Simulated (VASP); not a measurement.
# Cl (Pm-3m) in VASP: a series of runs

Cl is run at these levels: PBE; tasks: electric field gradients.

All numbers are computed with VASP 6.6.1; they aren't measurements. Logs are shortened: lines on timing, memory, paths and dates and some standing lists are left out, and cuts for length are marked.

## 1. The cell of the first run

Symmetry: Pm-3m, No. 221, cubic system. The conventional cell has a = 2.836 Å, b = 2.836 Å, c = 2.836 Å, α = 90.00°, β = 90.00°, γ = 90.00°. Within 3.7 Å of Cl (site symmetry m-3m) lie 6 Cl at 2.84 Å.

## 2. Electric field gradients, PBE (22.82 Å³/atom)

INCAR reads:

```
PREC = Accurate
ENCUT = 520
EDIFF = 1E-8
ISMEAR = -1
SIGMA = 0.05
LREAL = F
LASPH = T
NELM = 80
ALGO = Normal
ISIF = 2
LWAVE = F
LCHARG = F
GGA = PE
LEFG = T
NBANDS = 10
```

KPOINTS reads:

```
Automatic mesh
0
Gamma
  18 18 18
```

POSCAR reads:

```
Cl
1.0
    2.8364192157      0.0000000000      0.0000000000
    0.0000000000      2.8364192157      0.0000000000
    0.0000000000      0.0000000000      2.8364192157
Cl
1
Direct
    0.0000000000      0.0000000000      0.0000000000
```

Potentials or basis: VASP PAW PBE potentials, release 64 (Cl).

The run is started by

```bash
> cat potpaw_PBE.64/Cl/POTCAR > POTCAR
> mpirun -np 1 vasp_std > vasp.out
```

OUTCAR:

```text
PREC = Accurate
   ENCUT = 520
   EDIFF = 1E-8
   ISMEAR = -1
   LREAL = F
   LASPH = T
   NELM = 80
   ISIF = 2
   GGA = PE

 ion  position               nearest neighbor table
   1  0.000  0.000  0.000-

  LATTYP: Found a simple cubic cell.
 ALAT       =     2.8364192157

  Lattice vectors:

 A1 = (   2.8364192157,   0.0000000000,   0.0000000000)
 A2 = (   0.0000000000,   2.8364192157,   0.0000000000)
 A3 = (   0.0000000000,   0.0000000000,   2.8364192157)

Analysis of symmetry for initial positions (statically):
=====================================================================
 Subroutine PRICEL returns:
 Original cell was already a primitive cell.

 Routine SETGRP: Setting up the symmetry group for a
 simple cubic supercell.

 Subroutine GETGRP returns: Found 48 space group operations
 (whereof 48 operations were pure point group operations)
 out of a pool of 48 trial point group operations.

The static configuration has the point symmetry O_h .

Analysis of symmetry for dynamics (positions and initial velocities):
=====================================================================
 Subroutine PRICEL returns:
 Original cell was already a primitive cell.

 Routine SETGRP: Setting up the symmetry group for a
 simple cubic supercell.

 Subroutine GETGRP returns: Found 48 space group operations
 (whereof 48 operations were pure point group operations)
 out of a pool of 48 trial point group operations.

The dynamic configuration has the point symmetry O_h .

 Subroutine INISYM returns: Found 48 space group operations
 (whereof 48 operations are pure point group operations),
 and found     1 'primitive' translations

----------------------------------------------------------------------------------------

                                     Primitive cell

  volume of cell :      22.8198

  direct lattice vectors                    reciprocal lattice vectors
     2.836419216  0.000000000  0.000000000     0.352557194  0.000000000  0.000000000
     0.000000000  2.836419216  0.000000000     0.000000000  0.352557194  0.000000000
     0.000000000  0.000000000  2.836419216     0.000000000  0.000000000  0.352557194

  length of vectors
     2.836419216  2.836419216  2.836419216     0.352557194  0.352557194  0.352557194

  position of ions in fractional coordinates (direct lattice)
     0.000000000  0.000000000  0.000000000

  ion indices of the primitive-cell ions
   primitive index   ion index
                 1           1

----------------------------------------------------------------------------------------

 KPOINTS: Automatic mesh

Automatic generation of k-mesh.
 Grid dimensions read from file:
 generate k-points for:   18   18   18

 Generating k-lattice:

  Cartesian coordinates                     Fractional coordinates (reciprocal lattice)
     0.019586511  0.000000000  0.000000000     0.055555556  0.000000000  0.000000000
     0.000000000  0.019586511  0.000000000     0.000000000  0.055555556  0.000000000
     0.000000000  0.000000000  0.019586511     0.000000000  0.000000000  0.055555556

  Length of vectors
     0.019586511  0.019586511  0.019586511

  Shift w.r.t. Gamma in fractional coordinates (k-lattice)
     0.000000000  0.000000000  0.000000000

 Subroutine IBZKPT returns following result:
 ===========================================

 Found    220 irreducible k-points:

 Following reciprocal coordinates:
            Coordinates               Weight
  0.000000  0.000000  0.000000      1.000000
  0.055556  0.000000  0.000000      6.000000
  0.111111  0.000000  0.000000      6.000000
  0.166667  0.000000  0.000000      6.000000
  0.222222  0.000000  0.000000      6.000000
  0.277778  0.000000  0.000000      6.000000
[... 16 lines left out ...]
  0.277778  0.111111  0.000000     24.000000
  0.333333  0.111111  0.000000     24.000000
 [... further k-points ...]
   k-points           NKPTS =    220   k-points in BZ     NKDIM =    220   number of bands    NBANDS=     10
   number of dos      NEDOS =    301   number of ions     NIONS =      1
   total plane-waves  NPLWV =  13824
   dimension x,y,z NGX =    24 NGY =   24 NGZ =   24
   dimension x,y,z NGXF=    48 NGYF=   48 NGZF=   48
   ions per type =               1
   NGX,Y,Z   is equivalent  to a cutoff of  14.07, 14.07, 14.07 a.u.
   NGXF,Y,Z  is equivalent  to a cutoff of  28.13, 28.13, 28.13 a.u.
 SYSTEM =  unknown system
   PREC   = accura    normal or accurate (medium, high low for compatibility)
   ISTART =      0    job   : 0-new  1-cont  2-samecut
   ICHARG =      2    charge: 1-file 2-atom 10-const
   ISPIN  =      1    spin polarized calculation?
   LNONCOLLINEAR =      F non collinear calculations
   LSORBIT =      F    spin-orbit coupling
   LASPH  =      T    aspherical Exc in radial PAW
   ENCUT  =  520.0 eV  38.22 Ry    6.18 a.u.   5.27  5.27  5.27*2*pi/ulx,y,z
   NELM   =     80;   NELMIN=  2; NELMDL= -5     # of ELM steps
   EDIFF  = 0.1E-07   stopping-criterion for ELM
   LREAL  =      F    real-space projection
   EDIFFG = 0.1E-06   stopping-criterion for IOM
   NSW    =      0    number of steps for IOM
   IBRION =     -1    ionic relax: 0-MD 1-quasi-New 2-CG
   NFREE  =      0    steps in history (QN), initial steepest desc. (CG)
   ISIF   =      2    stress and relaxation
   ISYM   =      2    0-nonsym 1-usesym 2-fastsym
   POTIM  = 0.5000    time-step for ionic-motion
   TEBEG  =    0.0;   TEEND  =   0.0 temperature during run
   PSTRESS=    0.0 pullay stress
   NELECT =       7.0000    total number of electrons
   NUPDOWN=      -1.0000    fix difference up-down
   EMIN   =  10.00;   EMAX   =-10.00  energy-range for DOS
   EFERMI =   0.00;   METHOD = LEGACY
   ISMEAR =    -1;   SIGMA  =   0.05  broadening in eV -4-tet -1-fermi 0-gaus
   EFERMI_NEDOS =   21; number of points for ismear=-14 and -15
   IALGO  =     38    algorithm
   IMIX   =      4    mixing-type and parameters
     AMIX     =   0.40;   BMIX     =  1.00
     AMIX_MAG =   1.60;   BMIX_MAG =  1.00
  volume/ion in A,a.u.               =      22.82       154.00
  Fermi-wavevector in a.u.,A,eV,Ry     =   1.104088  2.086424 16.585647  1.219011
  Thomas-Fermi vector in A             =   2.240556
   LORBIT       =      0    0 simple, 1 ext, 2 COOP (PROOUT), +10 PAW based schemes
   GGA     = PE    functional components
   LHFCALC =     F    Hartree Fock is set to
   AEXX    =    0.0000 exact exchange contribution
   IVDW    =     0    specifies the selected vdW correction
   LEPSILON=     F    determine dielectric tensor
   LRPA    =     F    only Hartree local field effects (RPA)
 non-spin polarized calculation
  energy-cutoff  :      520.00
  volume of cell :       22.82
 maximum number of plane-waves:       632
 NGX is ok and might be reduce to    24
   NGX = 11   NGY = 11   NGZ = 11

 number of electron       7.0000001 magnetization

 Free energy of the ion-electron system (eV)
  ---------------------------------------------------
  ext. energy  EPLUGINS =         0.00000000
  ---------------------------------------------------
  free energy    TOTEN  =        -1.17661202 eV

  energy without entropy =       -1.16629216  energy(sigma->0) =       -1.17145209

 E-fermi :   1.6684     XC(G=0):  -9.0154

 val. band max:        1.6454483444   @ k =   0.3333   0.2778   0.1111
 cond. band min:       1.6690744522   @ k =   0.1111   0.1111   0.0000
 fundamental gap:      0.0236261078
 Fermi energy:         1.6684237029

 k-point     1 :       0.0000    0.0000    0.0000
  band No.  band energies     occupation
      1     -14.2455      2.00000
      2       1.5354      1.86932
      3       1.5354      1.86932
      4       1.5354      1.86932
      5       9.9567      0.00000
      6      11.8655      0.00000
      7      11.8655      0.00000
      8      22.4814      0.00000
      9      22.4814      0.00000
     10      22.4814      0.00000

 k-point     2 :       0.0556    0.0000    0.0000
  band No.  band energies     occupation
      1     -14.2168      2.00000
      2       1.3101      1.99846
      3       1.5526      1.82052
      4       1.5526      1.82052
      5      10.0863      0.00000
      6      11.9020      0.00000
      7      12.0789      0.00000
      8      22.1036      0.00000
      9      22.1036      0.00000
     10      22.5010      0.00000

 k-point     3 :       0.1111    0.0000    0.0000
  band No.  band energies     occupation
      1     -14.1324      2.00000
      2       0.7163      2.00000
      3       1.6026      1.57714
      4       1.6026      1.57714
      5      10.3867      0.00000
      6      12.0095      0.00000
      7      12.7126      0.00000
      8      21.2557      0.00000
      9      21.2557      0.00000
     10      22.5581      0.00000

 k-point     4 :       0.1667    0.0000    0.0000
  band No.  band energies     occupation
      1     -13.9981      2.00000
      2      -0.0818      2.00000
      3       1.6808      0.87698
      4       1.6808      0.87698
      5      10.7482      0.00000
      6      12.1820      0.00000
      7      13.6655      0.00000
      8      20.2806      0.00000
      9      20.2806      0.00000
     10      22.6474      0.00000
[... 222 lines left out ...]
 k-point    22 :       0.2222    0.1111    0.0000
  band No.  band energies     occupation
      1     -13.7132      2.00000
      2      -0.8476      2.00000
      3       1.0103      2.00000
      4       1.8439      0.05814
      5      11.5340      0.00000
      6      13.0437      0.00000
      7      14.8146      0.00000
      8      18.3313      0.00000
      9      19.4206      0.00000
     10      21.7468      0.00000

 k-point    23 :       0.2778    0.1111    0.0000
  band No.  band energies     occupation
      1     -13.5166      2.00000
      2      -1.6658      2.00000
      3       1.1401      1.99995
      4       1.9511      0.00699
      5      11.9274      0.00000
      6      13.2772      0.00000
      7      15.3296      0.00000
      8      17.9935      0.00000
      9      18.6025      0.00000
     10      21.8898      0.00000

 k-point    24 :       0.3333    0.1111    0.0000
  band No.  band energies     occupation
      1     -13.3178      2.00000
      2      -2.3812      2.00000
      3       1.2677      1.99934
      4       2.0553      0.00087
      5      12.3494      0.00000
      6      13.5009      0.00000
      7      15.2158      0.00000
      8      17.9192      0.00000
      9      18.0226      0.00000
     10      22.0381      0.00000

 [... further k-points ...]

------------------------ aborting loop because EDIFF is reached ----------------------------------------

  FORCE on cell =-STRESS in cart. coord.  units (eV):
  Direction    XX          YY          ZZ          XY          YZ          ZX
  --------------------------------------------------------------------------------------
  -------------------------------------------------------------------------------------
  Total        0.1201762      0.1201762      0.1201762     -0.0000000      0.0000000      0.0000000
  in kB        8.4375773      8.4375773      8.4375773     -0.0000000      0.0000000      0.0000000
  external PRESSURE =       8.4375773 kB  Pullay stress =       0.0000000 kB

 VOLUME and BASIS-vectors are now :
 -----------------------------------------------------------------------------
  energy-cutoff  :      520.00
  volume of cell :       22.82
      direct lattice vectors                 reciprocal lattice vectors
     2.836419216  0.000000000  0.000000000     0.352557194  0.000000000  0.000000000
     0.000000000  2.836419216  0.000000000     0.000000000  0.352557194  0.000000000
     0.000000000  0.000000000  2.836419216     0.000000000  0.000000000  0.352557194

 POSITION                                       TOTAL-FORCE (eV/Angst)
 -----------------------------------------------------------------------------------
      0.00000      0.00000      0.00000         0.000000      0.000000      0.000000
 -----------------------------------------------------------------------------------
    total drift:                               -0.000000      0.000000      0.000000

  FREE ENERGIE OF THE ION-ELECTRON SYSTEM (eV)
  ---------------------------------------------------
  free  energy   TOTEN  =        -1.1766120211 eV

  energy  without entropy=       -1.1662921552  energy(sigma->0) =       -1.17145209

 Electric field gradients (V/A^2)
---------------------------------------------------------------------
 ion       V_xx      V_yy      V_zz      V_xy      V_xz      V_yz
---------------------------------------------------------------------
   1       0.000     0.000     0.000    -0.000    -0.000     0.000
---------------------------------------------------------------------

 Electric field gradients after diagonalization (V/A^2)
 (convention: |V_zz| > |V_xx| > |V_yy|)
----------------------------------------------------------------------
 ion       V_xx      V_yy      V_zz     asymmetry (V_yy - V_xx)/ V_zz
----------------------------------------------------------------------
   1       0.000     0.000     0.000      -0.195
----------------------------------------------------------------------

           NMR quadrupolar parameters

 Cq : quadrupolar parameter    Cq=e*Q*V_zz/h
 eta: asymmetry parameters     (V_yy - V_xx)/ V_zz
 Q  : nuclear electric quadrupole moment in mb (millibarn)
----------------------------------------------------------------------
 ion       Cq(MHz)       eta       Q (mb)
----------------------------------------------------------------------
   1       0.000      -0.195       1.000
----------------------------------------------------------------------
```

It took 18 s on 1 thread of Intel Xeon Platinum 8488C (Sapphire Rapids), shared host; peak memory 0.16 GiB.

Results:

```yaml
Free_energy: -1.1766 eV
Pressure: 0.8 GPa
Band_gap_on_the_k_mesh: zero (an odd number of electrons rules out a gap without spin polarisation)
Largest_electric_field_gradient_by_atom: under 0.05 V/Å² on every atom
```

Caveat: an odd number of electrons without spin polarisation forces a metal; a magnetic or distorted state may lie lower.

[end of part 1 of 3]

The gap in the log of VASP goes by the Fermi energy; the results here count the filled bands.